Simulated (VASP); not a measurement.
# Mg2WAu (P-6m2) in VASP: further runs

Mg2WAu is run at these levels: PBE, PBE+D4; tasks: single point, relaxation of cell and atoms.

Everything below comes from runs of VASP 6.6.1. Logs are shortened: lines on timing, memory, paths and dates and some standing lists are left out, and cuts for length are marked.

## Step 1: The cell of the first run

The structure is hexagonal, space group P-6m2 (No. 187). Conventional cell: a = 2.953 Å, b = 2.953 Å, c = 9.362 Å, α = 90.00°, β = 90.00°, γ = 120.00°. Mg (site symmetry 3m) has 3 Au at 2.85 Å and 3 W at 2.94 Å and 6 Mg at 2.95 Å within 3.8 Å. W (site symmetry -6m2) has 6 Mg at 2.94 Å and 6 W at 2.95 Å within 3.9 Å. Au (site symmetry -6m2) has 6 Mg at 2.85 Å and 6 Au at 2.95 Å within 3.8 Å.

The cell was generated, and may not be a known phase.

## Step 2: Single point, PBE

INCAR

```
  PREC = Accurate
  ENCUT = 600
  EDIFF = 1E-6
  ISMEAR = 0
  SIGMA = 0.1
  LREAL = False
  LASPH = True
  NELM = 120
  ALGO = Normal
  ISIF = 2
  LWAVE = False
  LCHARG = False
  GGA = PE
  NBANDS = 22
  GGA_COMPAT = False
```

KPOINTS

```
regular mesh
0
Gamma
  6 6 2
```

POSCAR

```
Mg2WAu
1.0
    2.9529075408     -0.0000000027      0.0000000000
   -1.4764537681      2.5572929468      0.0000000000
    0.0000000000      0.0000000000      9.3619099146
Mg W Au
2 1 1
Direct
    0.3333333333      0.6666666667      0.2442203164
    0.3333333333      0.6666666667      0.7557796836
    0.0000000000      0.0000000000      0.5000000000
    0.0000000000      0.0000000000      0.0000000000
```

Potentials or basis: VASP PAW PBE potentials, release 64 (Mg, W_sv, Au).

The run is started by

```
$ cat potpaw_PBE.64/Mg/POTCAR potpaw_PBE.64/W_sv/POTCAR potpaw_PBE.64/Au/POTCAR > POTCAR
$ mpirun -np 1 vasp_std > vasp.out
```

OUTCAR:

```text
PREC = Accurate
   ENCUT = 600
   EDIFF = 1E-6
   ISMEAR = 0
   LREAL = False
   LASPH = True
   NELM = 120
   ISIF = 2
   GGA = PE

 ion  position               nearest neighbor table
   1  0.333  0.667  0.244-   4 2.85   4 2.85   4 2.85   3 2.94   3 2.94   3 2.94
   2  0.333  0.667  0.756-   4 2.85   4 2.85   4 2.85   3 2.94   3 2.94   3 2.94
   3  0.000  0.000  0.500-   1 2.94   2 2.94   1 2.94   2 2.94   1 2.94   2 2.94
   4  0.000  0.000  0.000-   1 2.85   2 2.85   1 2.85   2 2.85   1 2.85   2 2.85

  LATTYP: Found a hexagonal cell.
 ALAT       =     2.9529075408
 C/A-ratio  =     3.1704040121

  Lattice vectors:

 A1 = (   2.9529075408,  -0.0000000027,   0.0000000000)
 A2 = (  -1.4764537681,   2.5572929468,   0.0000000000)
 A3 = (   0.0000000000,   0.0000000000,   9.3619099146)

Analysis of symmetry for initial positions (statically):
=====================================================================
 Subroutine PRICEL returns:
 Original cell was already a primitive cell.

 Routine SETGRP: Setting up the symmetry group for a
 hexagonal supercell.

 Subroutine GETGRP returns: Found 12 space group operations
 (whereof 12 operations were pure point group operations)
 out of a pool of 24 trial point group operations.

The static configuration has the point symmetry D_3h.

Analysis of symmetry for dynamics (positions and initial velocities):
=====================================================================
 Subroutine PRICEL returns:
 Original cell was already a primitive cell.

 Routine SETGRP: Setting up the symmetry group for a
 hexagonal supercell.

 Subroutine GETGRP returns: Found 12 space group operations
 (whereof 12 operations were pure point group operations)
 out of a pool of 24 trial point group operations.

The dynamic configuration has the point symmetry D_3h.

 Subroutine INISYM returns: Found 12 space group operations
 (whereof 12 operations are pure point group operations),
 and found     1 'primitive' translations

----------------------------------------------------------------------------------------

                                     Primitive cell

  volume of cell :      70.6960

  direct lattice vectors                    reciprocal lattice vectors
     2.952907541 -0.000000003  0.000000000     0.338649276  0.195519250  0.000000000
    -1.476453768  2.557292947  0.000000000     0.000000000  0.391038501  0.000000000
     0.000000000  0.000000000  9.361909915     0.000000000  0.000000000  0.106815811

  length of vectors
     2.952907541  2.952907541  9.361909915     0.391038501  0.391038501  0.106815811

  position of ions in fractional coordinates (direct lattice)
     0.333333333  0.666666667  0.244220316
     0.333333333  0.666666667  0.755779684
     0.000000000  0.000000000  0.500000000
     0.000000000  0.000000000  0.000000000

  ion indices of the primitive-cell ions
   primitive index   ion index
                 1           1
                 2           2
                 3           3
                 4           4

----------------------------------------------------------------------------------------

 KPOINTS: regular mesh

Automatic generation of k-mesh.
 Grid dimensions read from file:
 generate k-points for:    6    6    2

 Generating k-lattice:

  Cartesian coordinates                     Fractional coordinates (reciprocal lattice)
     0.056441546  0.032586542  0.000000000     0.166666667  0.000000000  0.000000000
     0.000000000  0.065173083  0.000000000     0.000000000  0.166666667  0.000000000
     0.000000000  0.000000000  0.053407905     0.000000000  0.000000000  0.500000000

  Length of vectors
     0.065173084  0.065173083  0.053407905

  Shift w.r.t. Gamma in fractional coordinates (k-lattice)
     0.000000000  0.000000000  0.000000000

 Subroutine IBZKPT returns following result:
 ===========================================

 Found     14 irreducible k-points:

 Following reciprocal coordinates:
            Coordinates               Weight
  0.000000  0.000000  0.000000      1.000000
  0.166667  0.000000  0.000000      6.000000
  0.333333  0.000000  0.000000      6.000000
  0.500000  0.000000  0.000000      3.000000
  0.166667  0.166667  0.000000      6.000000
  0.333333  0.166667  0.000000     12.000000
  0.333333  0.333333  0.000000      2.000000
  0.000000  0.000000  0.500000      1.000000
  0.166667  0.000000  0.500000      6.000000
  0.333333  0.000000  0.500000      6.000000
  0.500000  0.000000  0.500000      3.000000
  0.166667  0.166667  0.500000      6.000000
  0.333333  0.166667  0.500000     12.000000
  0.333333  0.333333  0.500000      2.000000
   k-points           NKPTS =     14   k-points in BZ     NKDIM =     14   number of bands    NBANDS=     22
   number of dos      NEDOS =    301   number of ions     NIONS =      4
   total plane-waves  NPLWV =  46080
   dimension x,y,z NGX =    24 NGY =   24 NGZ =   80
   dimension x,y,z NGXF=    48 NGYF=   48 NGZF=  160
[... 116 lines left out ...]

 k-point     5 :       0.1667    0.1667    0.0000
  band No.  band energies     occupation
      1     -67.3724      2.00000
      2     -31.6569      2.00000
      3     -31.4986      2.00000
      4     -31.2675      2.00000
      5      -0.1631      2.00000
      6       0.9322      2.00000
[... 14 lines left out ...]
     21      13.6380      0.00000
     22      14.4691      0.00000

 k-point     6 :       0.3333    0.1667    0.0000
  band No.  band energies     occupation
      1     -67.3563      2.00000
      2     -31.6713      2.00000
      3     -31.6245      2.00000
      4     -31.3709      2.00000
      5       0.6487      2.00000
      6       0.8246      2.00000
[... 14 lines left out ...]
     21      12.0425      0.00000
     22      12.8229      0.00000

 k-point     7 :       0.3333    0.3333    0.0000
  band No.  band energies     occupation
      1     -67.3510      2.00000
      2     -31.6137      2.00000
      3     -31.5700      2.00000
      4     -31.5672      2.00000
      5       1.3234      2.00000
      6       1.3623      2.00000
[... 14 lines left out ...]
     21      11.7881      0.00000
     22      12.5920      0.00000

 k-point     8 :       0.0000    0.0000    0.5000
  band No.  band energies     occupation
      1     -67.3992      2.00000
      2     -31.7106      2.00000
      3     -31.1469      2.00000
      4     -31.1469      2.00000
      5      -2.1232      2.00000
      6      -1.0044      2.00000
[... 14 lines left out ...]
     21      19.6096      0.00000
     22      19.8096      0.00000

 k-point     9 :       0.1667    0.0000    0.5000
  band No.  band energies     occupation
      1     -67.3885      2.00000
      2     -31.6892      2.00000
      3     -31.3014      2.00000
      4     -31.1835      2.00000
      5      -1.3603      2.00000
      6      -0.2680      2.00000
[... 14 lines left out ...]
     21      15.8995      0.00000
     22      16.1908      0.00000

 k-point    10 :       0.3333    0.0000    0.5000
  band No.  band energies     occupation
      1     -67.3671      2.00000
      2     -31.6461      2.00000
      3     -31.6009      2.00000
      4     -31.2557      2.00000
      5      -0.0080      2.00000
      6       0.7309      2.00000
[... 14 lines left out ...]
     21      13.4053      0.00000
     22      14.8201      0.00000

 k-point    11 :       0.5000    0.0000    0.5000
  band No.  band energies     occupation
      1     -67.3563      2.00000
      2     -31.7462      2.00000
      3     -31.6245      2.00000
      4     -31.2915      2.00000
      5       0.0284      2.00000
      6       0.6128      2.00000
[... 14 lines left out ...]
     21      11.4417      0.00000
     22      13.4916      0.00000

 k-point    12 :       0.1667    0.1667    0.5000
  band No.  band energies     occupation
      1     -67.3724      2.00000
      2     -31.6569      2.00000
      3     -31.4986      2.00000
      4     -31.2675      2.00000
      5      -0.0489      2.00000
      6       0.6979      2.00000
[... 14 lines left out ...]
     21      14.0634      0.00000
     22      14.6781      0.00000

 k-point    13 :       0.3333    0.1667    0.5000
  band No.  band energies     occupation
      1     -67.3563      2.00000
      2     -31.6713      2.00000
      3     -31.6245      2.00000
      4     -31.3709      2.00000
      5       0.6522      2.00000
      6       0.8258      2.00000
[... 14 lines left out ...]
     21      12.0872      0.00000
     22      13.4466      0.00000

 k-point    14 :       0.3333    0.3333    0.5000
  band No.  band energies     occupation
      1     -67.3509      2.00000
      2     -31.6137      2.00000
      3     -31.5700      2.00000
      4     -31.5672      2.00000
      5       1.3250      2.00000
      6       1.3643      2.00000
[... 14 lines left out ...]
     21      11.6146      0.00000
     22      12.2356      0.00000

------------------------ aborting loop because EDIFF is reached ----------------------------------------

  FORCE on cell =-STRESS in cart. coord.  units (eV):
  Direction    XX          YY          ZZ          XY          YZ          ZX
  --------------------------------------------------------------------------------------
  -------------------------------------------------------------------------------------
  Total       -0.0450690     -0.0450690     -0.0887744      0.0000000      0.0000000     -0.0000000
  in kB       -1.0213958     -1.0213958     -2.0118877      0.0000000      0.0000000     -0.0000000
  external PRESSURE =      -1.3515598 kB  Pullay stress =       0.0000000 kB

 VOLUME and BASIS-vectors are now :
 -----------------------------------------------------------------------------
  energy-cutoff  :      600.00
  volume of cell :       70.70
      direct lattice vectors                 reciprocal lattice vectors
     2.952907541 -0.000000003  0.000000000     0.338649276  0.195519250  0.000000000
    -1.476453768  2.557292947  0.000000000     0.000000000  0.391038501  0.000000000
     0.000000000  0.000000000  9.361909915     0.000000000  0.000000000  0.106815811

 POSITION                                       TOTAL-FORCE (eV/Angst)
 -----------------------------------------------------------------------------------
      0.00000      1.70486      2.28637         0.000000     -0.000000     -0.009186
      0.00000      1.70486      7.07554        -0.000000     -0.000000      0.009186
      0.00000      0.00000      4.68095        -0.000000     -0.000000      0.000000
      0.00000      0.00000      0.00000         0.000000      0.000000      0.000000
 -----------------------------------------------------------------------------------
    total drift:                               -0.000000      0.000000      0.000000

  FREE ENERGIE OF THE ION-ELECTRON SYSTEM (eV)
  ---------------------------------------------------
  free  energy   TOTEN  =       -18.7527085767 eV

  energy  without entropy=      -18.7469046906  energy(sigma->0) =      -18.74980663
```

It took 49 s on 1 thread of Intel Xeon 8481C, shared host; peak memory 0.22 GiB.

Results:

```
Free energy            : -18.7527 eV
Pressure               : -0.1 GPa
Largest force          : 0.009 eV/Å
Band gap on the k mesh : zero (an odd number of electrons rules out a gap without spin polarisation)
```

Forces in eV/Å, atoms in the order of the input:
```
Mg   0.000  0.000 -0.009
Mg   0.000  0.000  0.009
W    0.000  0.000  0.000
Au   0.000  0.000  0.000
```

Stress tensor (GPa, compression positive):
```
-0.10  0.00  0.00
 0.00 -0.10  0.00
 0.00  0.00 -0.20
```

Levels at points of the mesh, in eV from the Fermi level:
```csv
k point,band 10,band 11,band 12,band 13,band 14,band 15,band 16,band 17,band 18,band 19
"(0.00, 0.00, 0.00)",-4.54,-3.45,-3.45,-2.68,-0.78,0.19,0.19,2.43,2.43,3.16
"(0.50, 0.00, 0.00)",-2.96,-2.30,-1.64,-1.22,-0.58,0.46,1.15,1.38,3.62,4.48
"(0.00, 0.00, 0.50)",-4.50,-3.45,-3.45,-2.97,-1.38,0.19,0.19,2.43,2.43,4.64
"(0.50, 0.00, 0.50)",-3.11,-2.30,-1.68,-1.05,-0.18,0.11,1.38,1.85,2.56,4.43
```

Caveat: the k points lie up to 0.41 Å⁻¹ apart, too coarse for converged energies and pressures of a metal; spin-orbit coupling is left out, which moves the levels of the heavy elements.

## Step 3: Single point, PBE+D4

This run uses another cell than the first one, of 17.64 Å³/atom.

INCAR

```
SYSTEM = Mg2WAu
  PREC = Accurate
  ENCUT = 600
  EDIFF = 1E-6
  ISMEAR = 0
  SIGMA = 0.1
  LREAL = .FALSE.
  LASPH = .TRUE.
  NELM = 120
  ALGO = Normal
  ISIF = 2
  LWAVE = .FALSE.
  LCHARG = .FALSE.
  GGA = PE
  IVDW = 13
  NBANDS = 22
  GGA_COMPAT = .FALSE.
```

KPOINTS

```
regular mesh
0
G
  18 18 6
  0 0 0
```

POSCAR

```
Mg2WAu
1.0
    2.9320864460      0.0000000000      0.0000000000
   -1.4660432230      2.5392613483      0.0000000000
    0.0000000000      0.0000000000      9.4749775143
Mg W Au
2 1 1
Direct
    0.3333333333      0.6666666667      0.2459723704
    0.3333333333      0.6666666667      0.7540276296
    0.0000000000      0.0000000000      0.5000000000
    0.0000000000      0.0000000000      0.0000000000
```

Potentials or basis: VASP PAW PBE potentials, release 64 (Mg, W_sv, Au).

The run is started by

```
$ cat potpaw_PBE.64/Mg/POTCAR potpaw_PBE.64/W_sv/POTCAR potpaw_PBE.64/Au/POTCAR > POTCAR
$ mpirun -np 1 vasp_std > vasp.out
```

Run time: 2.5 min. Hardware: 1 thread of Intel Xeon 8481C, shared host; peak memory 0.45 GiB.

The run converged. Its results:

| Property | Result |
| --- | --- |
| Free energy | -20.0392 eV |
| Pressure | -3.1 GPa |
| Largest force | 0.017 eV/Å |
| Band gap on the k mesh | zero (an odd number of electrons rules out a gap without spin polarisation) |
| Dispersion energy per atom | -0.328 eV |

Forces on the atoms (eV/Å):
```
Mg   0.000  0.000 -0.017
Mg   0.000  0.000  0.017
W    0.000  0.000  0.000
Au   0.000  0.000  0.000
```

Stress tensor (GPa, compression positive):
```
-2.94  0.00  0.00
 0.00 -2.94  0.00
 0.00  0.00 -3.45
```

Levels at points of the mesh, in eV from the Fermi level:
```tsv
k point	band 12	band 13	band 14	band 15	band 16	band 17
(0.00, 0.00, 0.00)	-3.52	-2.83	-1.01	0.17	0.17	2.53
(0.50, 0.00, 0.00)	-1.69	-1.26	-0.64	0.41	1.15	1.45
(0.00, 0.00, 0.50)	-3.52	-3.16	-1.55	0.17	0.17	2.53
(0.50, 0.00, 0.50)	-1.71	-1.13	-0.21	0.05	1.45	1.75
```

Caveat: the cell stands under tension; spin-orbit coupling is left out, which moves the levels of the heavy elements.

## Step 4: Relaxation of cell and atoms, PBE

This run uses another cell than the first one, of 19.96 Å³/atom.

INCAR

```
SYSTEM = Mg2WAu
ALGO = Normal ; EDIFF = 1E-7
EDIFFG = -0.04 ; ENCUT = 600
GGA = PE ; GGA_COMPAT = .FALSE.
IBRION = 2 ; ISIF = 3
ISMEAR = 0 ; LASPH = .TRUE.
LCHARG = .FALSE. ; LREAL = .FALSE.
LWAVE = .FALSE. ; NELM = 120
NELMIN = 4 ; NSW = 90
PREC = Accurate ; SIGMA = 0.1
```

KPOINTS

```
k-points
0
G
  6 6 2
  0 0 0
```

POSCAR

```
Mg2WAu
1.0
    3.1221247300      0.0000000000      0.0000000000
   -1.5610623600      2.7038393300      0.0000000000
    0.0000000000      0.0000000000      9.4593147900
Mg W Au
2 1 1
Direct
    0.3333333300      0.6666666700      0.2500000000
    0.3333333300      0.6666666700      0.7500000000
    0.0000000000      0.0000000000      0.5000000000
    0.0000000000      0.0000000000      0.0000000000
```

The run is started by

```
$ cat potpaw_PBE.64/Mg/POTCAR potpaw_PBE.64/W_sv/POTCAR potpaw_PBE.64/Au/POTCAR > POTCAR
$ mpirun -np 1 vasp_std > vasp.out
```

Run time: 5.7 min. Hardware: 1 thread of Intel Xeon 8481C, shared host; peak memory 0.26 GiB.

The run converged. Its results:

```yaml
Free_energy: -18.7532 eV
Relaxed_volume: 17.65 Å³/atom
Relaxed_cell: a = 2.953 Å, b = 2.953 Å, c = 9.348 Å, α = 90.00°, β = 90.00°, γ = 120.00°
Space_group_after_relaxing_to_0.1_Å: P-6m2 (No. 187)
Energy_gained_by_relaxing: 106.8 meV/atom
Ionic_steps: 9
Pressure_after_relaxing: 0.0 GPa
Largest_force_after_relaxing: 0.006 eV/Å
Band_gap_on_the_k_mesh: zero (an odd number of electrons rules out a gap without spin polarisation)
```

Forces on the atoms (eV/Å):
```
Mg   0.000  0.000 -0.006
Mg   0.000  0.000  0.006
W    0.000  0.000  0.000
Au   0.000  0.000  0.000
```

Stress tensor (GPa, compression positive):
```
-0.07  0.00  0.00
 0.00 -0.07  0.00
 0.00  0.00  0.14
```

The path:
| step | energy change (eV) | largest force (eV/Å) | pressure (GPa) | volume (Å³) |
| --- | --- | --- | --- | --- |
| 1 | 0.0000 | 0.3039 | -10.47 | 79.85 |
| 2 | -0.2614 | 0.4503 | 10.34 | 65.66 |
| 3 | -0.3998 | 0.4054 | 0.65 | 70.30 |
| 4 | -0.4213 | 0.2079 | 0.25 | 70.55 |
| 5 | -0.4218 | 0.1791 | 0.21 | 70.58 |
| 6 | -0.4255 | 0.1005 | -0.31 | 70.84 |
| 7 | -0.4262 | 0.0489 | -0.64 | 71.02 |
| 8 | -0.4270 | 0.0172 | 0.33 | 70.40 |
| 9 | -0.4273 | 0.0059 | 0.00 | 70.61 |

Final structure:
```xyz
4
Lattice="2.9534 0.0000 0.0000 -1.4767 2.5577 0.0000 0.0000 0.0000 9.3478" Properties=species:S:1:pos:R:3 pbc="T T T"
Mg    0.0000    1.7051    2.2822
Mg    0.0000    1.7051    7.0656
W     0.0000    0.0000    4.6739
Au    0.0000    0.0000    0.0000
```

Levels at points of the mesh, in eV from the Fermi level:
```
           k point  band 10  band 11  band 12  band 13  band 14  band 15  band 16  band 17  band 18
(0.00, 0.00, 0.00)    -4.55    -3.46    -3.46    -2.67    -0.76     0.19     0.19     2.43     2.43
(0.50, 0.00, 0.00)    -2.96    -2.31    -1.65    -1.22    -0.58     0.46     1.15     1.38     3.63
(0.00, 0.00, 0.50)    -4.49    -3.46    -3.46    -2.96    -1.37     0.19     0.19     2.43     2.43
(0.50, 0.00, 0.50)    -3.11    -2.31    -1.68    -1.05    -0.18     0.10     1.38     1.85     2.56
```

Caveat: the k points lie up to 0.41 Å⁻¹ apart in the final cell, too coarse for converged energies and pressures of a metal; spin-orbit coupling is left out, which moves the levels of the heavy elements.

## Step 5: Overview

```tsv
task	level	cell	k mesh	gap on the mesh (eV)	pressure (GPa)	largest force (eV/Å)
single point	PBE	a = 2.953, b = 2.953, c = 9.362 Å, angles 90.0, 90.0, 120.0°, 4 atoms, atomic positions A	6 × 6 × 2	none	-0.1	0.01
single point	PBE+D4	a = 2.932, b = 2.932, c = 9.475 Å, angles 90.0, 90.0, 120.0°, 4 atoms, atomic positions B	18 × 18 × 6	none	-3.1	0.02
relaxation of cell and atoms	PBE	relaxed from a = 3.122, b = 3.122, c = 9.459 Å, angles 90.0, 90.0, 120.0°, 4 atoms, atomic positions C	6 × 6 × 2	none	0.0	0.01
```

Alike in all rows: potentials or basis VASP PAW PBE potentials, release 64 (Mg, W_sv, Au); no spin polarisation; cutoff (eV) 600; smearing gaussian 0.1 eV.

Caveats: some runs use coarse meshes; spin-orbit coupling is left out, which moves the levels of the heavy elements; the cell stands under tension (at least some runs).

Absolute energies hang on the potentials; compare differences alone.
